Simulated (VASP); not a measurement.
Here is a VASP 6.6.1 calculation.

Contents of INCAR:

```
SYSTEM = ZrC
ALGO = Normal
EDIFF = 1E-6
ENCUT = 1300
GGA = PS
GGA_COMPAT = .False.
ISIF = 2
ISMEAR = -1
LASPH = .True.
LCHARG = .True.
LDAU = .True.
LDAUJ = 0 0
LDAUL = 2 -1
LDAUPRINT = 1
LDAUTYPE = 2
LDAUU = 2 0
LELF = .True.
LMAXMIX = 4
LREAL = .False.
LVHAR = .True.
LWAVE = .False.
NBANDS = 24
NELM = 200
PREC = Accurate
SIGMA = 0.05
```

KPOINTS

```
k-points
0
Gamma
  9 9 5
  0 0 0
```

The input POSCAR:

```
ZrC
1.0
    3.3914762718      0.0000000000      0.0000000000
   -1.6957381359      2.9371046077      0.0000000000
    0.0000000000      0.0000000000      5.2900530000
Zr C
2 2
Direct
    0.6666666667      0.3333333333      0.7500000000
    0.3333333333      0.6666666667      0.2500000000
    0.0000000000      0.0000000000      0.5000000000
    0.0000000000      0.0000000000      0.0000000000
```

Potentials or basis: VASP PAW PBE potentials, release 64 (Zr_sv, C_h).

The run is started by

```bash
$ cat potpaw_PBE.64/Zr_sv/POTCAR potpaw_PBE.64/C_h/POTCAR > POTCAR
$ mpirun -np 1 vasp_std > vasp.out
```

Problem. What does it give for the pressure?

Solution. -2.1 GPa.

Problem. Predict the band gap on the k mesh.

Solution. Zero (bands 16 and 17 overlap by 1.08 eV).

Stress tensor (GPa, compression positive):
```
-3.07  0.00  0.00
 0.00 -3.07  0.00
 0.00  0.00 -0.21
```

Caveat: the PAW data sets were made with another functional, which shifts forces and pressure a little; U without spin polarisation on a metal has little footing; the U is typed as a test and isn't derived for this compound.

Cost: the PBEsol+U single point behind this (4 atoms in its input) needed 3.1 min of wall time on one MPI rank of AMD EPYC 7R43 (Zen 3). The host was shared, so the time is rough.
